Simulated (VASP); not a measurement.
# I (Fd-3m) in VASP: notebook

I is run at these levels: PBE; tasks: single point, relaxation of cell and atoms.

Everything below comes from runs of VASP 6.6.1. Logs are shortened: lines on timing, memory, paths and dates and some standing lists are left out, and cuts for length are marked.

### 1 The cell of the first run

The structure is cubic, space group Fd-3m (No. 227). The conventional cell has a = 7.839 Å, b = 7.839 Å, c = 7.839 Å, α = 90.00°, β = 90.00°, γ = 90.00°. I (site symmetry -43m) has 4 I at 3.39 Å within 4.5 Å.

### 2 Single point, PBE

File INCAR:

```
ALGO     = Normal         # electronic algorithm
EDIFF    = 1E-7           # SCF threshold, eV
ENCUT    = 520            # plane-wave cutoff, eV
GGA      = PE             # functional
ISIF     = 2              # what is computed and relaxed
ISMEAR   = -1             # smearing method
LASPH    = T              # aspherical terms in the spheres
LCHARG   = T              # write CHGCAR
LELF     = T              # ELF
LREAL    = F              # projectors in reciprocal space
LVHAR    = T            
LWAVE    = F              # write WAVECAR
NBANDS   = 14             # bands
NELM     = 60             # most SCF steps
PREC     = Accurate       # precision mode
SIGMA    = 0.02           # smearing width, eV
```

File KPOINTS:

```
k-points
0
Gamma
  11 11 11
```

File POSCAR:

```
I
1.0
    0.0000000000      3.9193737927      3.9193737927
    3.9193737927      0.0000000000      3.9193737927
    3.9193737927      3.9193737927      0.0000000000
I
2
Direct
    0.0000000000      0.0000000000      0.0000000000
    0.2500000000      0.2500000000      0.2500000000
```

Potentials or basis: VASP PAW PBE potentials, release 64 (I).

Command:

```console
cat potpaw_PBE.64/I/POTCAR > POTCAR
mpirun -np 1 vasp_std > vasp.out
```

OUTCAR:

```text
EDIFF = 1E-7
   ENCUT = 520
   GGA = PE
   ISIF = 2
   ISMEAR = -1
   LASPH = T
   LREAL = F
   NELM = 60
   PREC = Accurate

 ion  position               nearest neighbor table
   1  0.000  0.000  0.000-   2 3.39   2 3.39   2 3.39   2 3.39
   2  0.250  0.250  0.250-   1 3.39   1 3.39   1 3.39   1 3.39

  LATTYP: Found a face centered cubic cell.
 ALAT       =     7.8387475854

  Lattice vectors:

 A1 = (   0.0000000000,   3.9193737927,   3.9193737927)
 A2 = (   3.9193737927,   0.0000000000,   3.9193737927)
 A3 = (   3.9193737927,   3.9193737927,   0.0000000000)

Analysis of symmetry for initial positions (statically):
=====================================================================
 Subroutine PRICEL returns:
 Original cell was already a primitive cell.

 Routine SETGRP: Setting up the symmetry group for a
 face centered cubic supercell.

 Subroutine GETGRP returns: Found 48 space group operations
 (whereof 24 operations were pure point group operations)
 out of a pool of 48 trial point group operations.

The static configuration has the point symmetry T_d .
 The point group associated with its full space group is O_h .

Analysis of symmetry for dynamics (positions and initial velocities):
=====================================================================
 Subroutine PRICEL returns:
 Original cell was already a primitive cell.

 Routine SETGRP: Setting up the symmetry group for a
 face centered cubic supercell.

 Subroutine GETGRP returns: Found 48 space group operations
 (whereof 24 operations were pure point group operations)
 out of a pool of 48 trial point group operations.

The dynamic configuration has the point symmetry T_d .
 The point group associated with its full space group is O_h .

 Subroutine INISYM returns: Found 48 space group operations
 (whereof 24 operations are pure point group operations),
 and found     1 'primitive' translations

----------------------------------------------------------------------------------------

                                     Primitive cell

  volume of cell :     120.4148

  direct lattice vectors                    reciprocal lattice vectors
     0.000000000  3.919373793  3.919373793    -0.127571400  0.127571400  0.127571400
     3.919373793  0.000000000  3.919373793     0.127571400 -0.127571400  0.127571400
     3.919373793  3.919373793  0.000000000     0.127571400  0.127571400 -0.127571400

  length of vectors
     5.542831574  5.542831574  5.542831574     0.220960146  0.220960146  0.220960146

  position of ions in fractional coordinates (direct lattice)
     0.000000000  0.000000000  0.000000000
     0.250000000  0.250000000  0.250000000

  ion indices of the primitive-cell ions
   primitive index   ion index
                 1           1
                 2           2

----------------------------------------------------------------------------------------

 KPOINTS: k-points

Automatic generation of k-mesh.
 Grid dimensions read from file:
 generate k-points for:   11   11   11

 Generating k-lattice:

  Cartesian coordinates                     Fractional coordinates (reciprocal lattice)
    -0.011597400  0.011597400  0.011597400     0.090909091  0.000000000  0.000000000
     0.011597400 -0.011597400  0.011597400     0.000000000  0.090909091  0.000000000
     0.011597400  0.011597400 -0.011597400     0.000000000  0.000000000  0.090909091

  Length of vectors
     0.020087286  0.020087286  0.020087286

  Shift w.r.t. Gamma in fractional coordinates (k-lattice)
     0.000000000  0.000000000  0.000000000

 Subroutine IBZKPT returns following result:
 ===========================================

 Found     56 irreducible k-points:

 Following reciprocal coordinates:
            Coordinates               Weight
  0.000000  0.000000  0.000000      1.000000
  0.090909  0.000000  0.000000      8.000000
  0.181818  0.000000  0.000000      8.000000
  0.272727  0.000000  0.000000      8.000000
  0.363636  0.000000  0.000000      8.000000
  0.454545  0.000000  0.000000      8.000000
[... 16 lines left out ...]
 -0.272727  0.181818  0.000000     24.000000
 -0.181818  0.181818  0.000000     12.000000
 [... further k-points ...]
   k-points           NKPTS =     56   k-points in BZ     NKDIM =     56   number of bands    NBANDS=     14
   number of dos      NEDOS =    301   number of ions     NIONS =      2
   total plane-waves  NPLWV =  74088
   dimension x,y,z NGX =    42 NGY =   42 NGZ =   42
   dimension x,y,z NGXF=    84 NGYF=   84 NGZF=   84
   ions per type =               2
   NGX,Y,Z   is equivalent  to a cutoff of  12.60, 12.60, 12.60 a.u.
   NGXF,Y,Z  is equivalent  to a cutoff of  25.19, 25.19, 25.19 a.u.
 SYSTEM =  unknown system
   PREC   = accura    normal or accurate (medium, high low for compatibility)
   ISTART =      0    job   : 0-new  1-cont  2-samecut
   ICHARG =      2    charge: 1-file 2-atom 10-const
   ISPIN  =      1    spin polarized calculation?
   LNONCOLLINEAR =      F non collinear calculations
   LSORBIT =      F    spin-orbit coupling
   LASPH  =      T    aspherical Exc in radial PAW
   ENCUT  =  520.0 eV  38.22 Ry    6.18 a.u.  10.31 10.31 10.31*2*pi/ulx,y,z
   NELM   =     60;   NELMIN=  2; NELMDL= -5     # of ELM steps
   EDIFF  = 0.1E-06   stopping-criterion for ELM
   LREAL  =      F    real-space projection
   EDIFFG = 0.1E-05   stopping-criterion for IOM
   NSW    =      0    number of steps for IOM
   IBRION =     -1    ionic relax: 0-MD 1-quasi-New 2-CG
   NFREE  =      0    steps in history (QN), initial steepest desc. (CG)
   ISIF   =      2    stress and relaxation
   ISYM   =      2    0-nonsym 1-usesym 2-fastsym
   POTIM  = 0.5000    time-step for ionic-motion
   TEBEG  =    0.0;   TEEND  =   0.0 temperature during run
   PSTRESS=    0.0 pullay stress
   NELECT =      14.0000    total number of electrons
   NUPDOWN=      -1.0000    fix difference up-down
   EMIN   =  10.00;   EMAX   =-10.00  energy-range for DOS
   EFERMI =   0.00;   METHOD = LEGACY
   ISMEAR =    -1;   SIGMA  =   0.02  broadening in eV -4-tet -1-fermi 0-gaus
   EFERMI_NEDOS =   21; number of points for ismear=-14 and -15
   IALGO  =     38    algorithm
   IMIX   =      4    mixing-type and parameters
     AMIX     =   0.40;   BMIX     =  1.00
     AMIX_MAG =   1.60;   BMIX_MAG =  1.00
  volume/ion in A,a.u.               =      60.21       406.30
  Fermi-wavevector in a.u.,A,eV,Ry     =   0.799020  1.509928  8.686401  0.638432
  Thomas-Fermi vector in A             =   1.906043
   LORBIT       =      0    0 simple, 1 ext, 2 COOP (PROOUT), +10 PAW based schemes
   GGA     = PE    functional components
   LHFCALC =     F    Hartree Fock is set to
   AEXX    =    0.0000 exact exchange contribution
   IVDW    =     0    specifies the selected vdW correction
   LEPSILON=     F    determine dielectric tensor
   LRPA    =     F    only Hartree local field effects (RPA)
 non-spin polarized calculation
  energy-cutoff  :      520.00
  volume of cell :      120.41
 maximum number of plane-waves:      3287
 NGX is ok and might be reduce to    42

 number of electron      13.9999999 magnetization

 Free energy of the ion-electron system (eV)
  ---------------------------------------------------
  ext. energy  EPLUGINS =         0.00000000
  ---------------------------------------------------
  free energy    TOTEN  =        -1.94411668 eV

  energy without entropy =       -1.93713446  energy(sigma->0) =       -1.94062557

 E-fermi :   0.3411     XC(G=0):  -6.4253

 val. band max:        0.3366088657   @ k =  -0.4545   0.0909   0.0000
 cond. band min:       0.3433587507   @ k =  -0.2727   0.3636   0.0909
 fundamental gap:      0.0067498851
 Fermi energy:         0.3410630865

 k-point     1 :       0.0000    0.0000    0.0000
  band No.  band energies     occupation
      1     -12.5421      2.00000
      2     -10.6973      2.00000
      3      -2.2090      2.00000
      4      -2.2090      2.00000
      5      -2.2090      2.00000
      6      -0.4977      2.00000
      7      -0.4977      2.00000
      8      -0.4977      2.00000
      9       4.7811      0.00000
     10       7.2752      0.00000
     11       7.2752      0.00000
     12       8.5923      0.00000
     13       8.5923      0.00000
     14       8.5923      0.00000

 k-point     2 :       0.0909    0.0000    0.0000
  band No.  band energies     occupation
      1     -12.5190      2.00000
      2     -10.7326      2.00000
      3      -2.2429      2.00000
      4      -2.2429      2.00000
      5      -2.2315      2.00000
      6      -0.4608      2.00000
      7      -0.4488      2.00000
      8      -0.4488      2.00000
      9       4.9217      0.00000
     10       7.1621      0.00000
     11       7.1621      0.00000
     12       8.4887      0.00000
     13       8.8543      0.00000
     14       8.8543      0.00000

 k-point     3 :       0.1818    0.0000    0.0000
  band No.  band energies     occupation
      1     -12.4524      2.00000
      2     -10.8314      2.00000
      3      -2.3258      2.00000
      4      -2.3258      2.00000
      5      -2.2970      2.00000
      6      -0.3433      2.00000
      7      -0.3261      2.00000
      8      -0.3261      2.00000
      9       5.2926      0.00000
     10       7.0036      0.00000
     11       7.0036      0.00000
     12       8.3079      0.00000
     13       9.4141      0.00000
     14       9.4141      0.00000
[... 324 lines left out ...]
 k-point    23 :      -0.2727    0.1818    0.0000
  band No.  band energies     occupation
      1     -12.2011      2.00000
      2     -11.1714      2.00000
      3      -2.8549      2.00000
      4      -2.5043      2.00000
      5      -2.0586      2.00000
      6      -0.3673      2.00000
      7      -0.0372      2.00000
      8       0.3337      1.18249
      9       6.1312      0.00000
     10       6.7084      0.00000
     11       6.9548      0.00000
     12       8.0211      0.00000
     13       9.1897      0.00000
     14       9.5467      0.00000

 k-point    24 :      -0.1818    0.1818    0.0000
  band No.  band energies     occupation
      1     -12.3137      2.00000
      2     -11.0250      2.00000
      3      -2.7112      2.00000
      4      -2.4081      2.00000
      5      -2.1284      2.00000
      6      -0.3950      2.00000
      7      -0.1915      2.00000
      8       0.1543      1.99982
      9       5.9033      0.00000
     10       6.6454      0.00000
     11       7.0107      0.00000
     12       8.4533      0.00000
     13       8.9289      0.00000
     14       9.5998      0.00000

 [... further k-points ...]

------------------------ aborting loop because EDIFF is reached ----------------------------------------

  FORCE on cell =-STRESS in cart. coord.  units (eV):
  Direction    XX          YY          ZZ          XY          YZ          ZX
  --------------------------------------------------------------------------------------
  -------------------------------------------------------------------------------------
  Total       -0.0109390     -0.0109390     -0.0109390      0.0000000      0.0000000     -0.0000000
  in kB       -0.1455482     -0.1455482     -0.1455482      0.0000000      0.0000000     -0.0000000
  external PRESSURE =      -0.1455482 kB  Pullay stress =       0.0000000 kB

 VOLUME and BASIS-vectors are now :
 -----------------------------------------------------------------------------
  energy-cutoff  :      520.00
  volume of cell :      120.41
      direct lattice vectors                 reciprocal lattice vectors
     0.000000000  3.919373793  3.919373793    -0.127571400  0.127571400  0.127571400
     3.919373793  0.000000000  3.919373793     0.127571400 -0.127571400  0.127571400
     3.919373793  3.919373793  0.000000000     0.127571400  0.127571400 -0.127571400

 POSITION                                       TOTAL-FORCE (eV/Angst)
 -----------------------------------------------------------------------------------
      0.00000      0.00000      0.00000         0.000000      0.000000      0.000000
      1.95969      1.95969      1.95969        -0.000000     -0.000000     -0.000000
 -----------------------------------------------------------------------------------
    total drift:                               -0.000000     -0.000000     -0.000000

  FREE ENERGIE OF THE ION-ELECTRON SYSTEM (eV)
  ---------------------------------------------------
  free  energy   TOTEN  =        -1.9441166849 eV

  energy  without entropy=       -1.9371344577  energy(sigma->0) =       -1.94062557
```

Run time: 37 s. Hardware: 1 thread of Intel Xeon 6975P-C (Granite Rapids), shared host; peak memory 0.29 GiB.

What came out:

```yaml
Free_energy: -1.9441 eV
Pressure: 0.0 GPa
Band_gap_on_the_k_mesh: zero (bands 7 and 8 overlap by 1.16 eV)
```

Caveat: spin-orbit coupling is left out, which moves the levels of the heavy elements.

### 3 Relaxation of cell and atoms, PBE

This run uses another cell than the first one, of 42.69 Å³/atom.

File INCAR:

```
PREC     = Accurate       # precision mode
ENCUT    = 600            # plane-wave cutoff, eV
EDIFF    = 1E-6           # SCF threshold, eV
ISMEAR   = -1             # smearing method
SIGMA    = 0.02           # smearing width, eV
LREAL    = False          # projectors in reciprocal space
LASPH    = True           # aspherical terms in the spheres
NELM     = 60             # most SCF steps
ALGO     = Normal         # electronic algorithm
ISIF     = 3              # what is computed and relaxed
LWAVE    = False          # write WAVECAR
LCHARG   = False          # write CHGCAR
GGA      = PE             # functional
IBRION   = 2              # ionic algorithm
NSW      = 80             # ionic steps
EDIFFG   = -0.01          # ionic threshold
```

File KPOINTS:

```
regular mesh
0
Gamma
  11 11 11
```

File POSCAR:

```
I
1.0
    0.0000000000      3.4950000000      3.4950000000
    3.4950000000      0.0000000000      3.4950000000
    3.4950000000      3.4950000000      0.0000000000
I
2
Direct
    0.0000000000      0.0000000000      0.0000000000
    0.2500000000      0.2500000000      0.2500000000
```

Potentials or basis: VASP PAW PBE potentials, release 64 (I).

Command:

```console
cat potpaw_PBE.64/I/POTCAR > POTCAR
mpirun -np 1 vasp_std > vasp.out
```

It took 2.4 min on 1 thread of Intel Xeon 6975P-C (Granite Rapids), shared host; peak memory 0.28 GiB.

It converged, with:

```
Free energy                           : -1.9433 eV
Relaxed volume                        : 60.09 Å³/atom
Relaxed cell                          : a = 5.539 Å, b = 5.539 Å, c = 5.539 Å, α = 60.00°, β = 60.00°, γ = 60.00°
Space group after relaxing (to 0.1 Å) : Fd-3m (No. 227)
Energy gained by relaxing             : 347.8 meV/atom
Ionic steps                           : 19
Pressure after relaxing               : 0.0 GPa
Band gap on the k mesh                : zero (bands 7 and 8 overlap by 1.17 eV)
```

The path:
| step | energy change (eV) | largest force (eV/Å) | pressure (GPa) | volume (Å³) |
| --- | --- | --- | --- | --- |
| 1 | 0.0000 | 0.0000 | 8.84 | 85.38 |
| 2 | -0.6940 | 0.0000 | 0.23 | 117.94 |
| 3 | -0.6953 | 0.0000 | -0.09 | 121.27 |
| 4 | -0.6956 | 0.0000 | -0.03 | 120.29 |
| 5 | -0.6955 | 0.0000 | 0.08 | 119.52 |
| 6 | -0.6955 | 0.0000 | 0.08 | 119.52 |
| 7 | -0.6955 | 0.0000 | 0.08 | 119.54 |
| 8 | -0.6955 | 0.0000 | 0.07 | 119.54 |
| 9 | -0.6955 | 0.0000 | 0.07 | 119.54 |
| 10 | -0.6955 | 0.0000 | 0.07 | 119.54 |
| 11 | -0.6955 | 0.0000 | 0.07 | 119.54 |
| 12 | -0.6955 | 0.0000 | 0.07 | 119.54 |
| 13 | -0.6955 | 0.0000 | 0.07 | 119.55 |
| 14 | -0.6955 | 0.0000 | 0.08 | 119.56 |
| 15 | -0.6955 | 0.0000 | 0.07 | 119.58 |
| 16 | -0.6955 | 0.0000 | 0.06 | 119.62 |
| 17 | -0.6955 | 0.0000 | 0.06 | 119.70 |
| 18 | -0.6956 | 0.0000 | 0.04 | 119.86 |
| 19 | -0.6956 | 0.0000 | 0.02 | 120.18 |

Final structure:
```xyz
2
Lattice="0.0000 3.9168 3.9168 3.9168 0.0000 3.9168 3.9168 3.9168 0.0000" Properties=species:S:1:pos:R:3 pbc="T T T"
I     0.0000    0.0000    0.0000
I     1.9584    1.9584    1.9584
```

Levels at points of the mesh, in eV from the Fermi level:
| k point | band 5 | band 6 | band 7 | band 8 | band 9 | band 10 |
| --- | --- | --- | --- | --- | --- | --- |
| (0.00, 0.00, 0.00) | -2.56 | -0.84 | -0.84 | -0.84 | 4.44 | 6.93 |

Caveat: the volume moved by over 15 % at a fixed basis, so the end points are rough; spin-orbit coupling is left out, which moves the levels of the heavy elements.
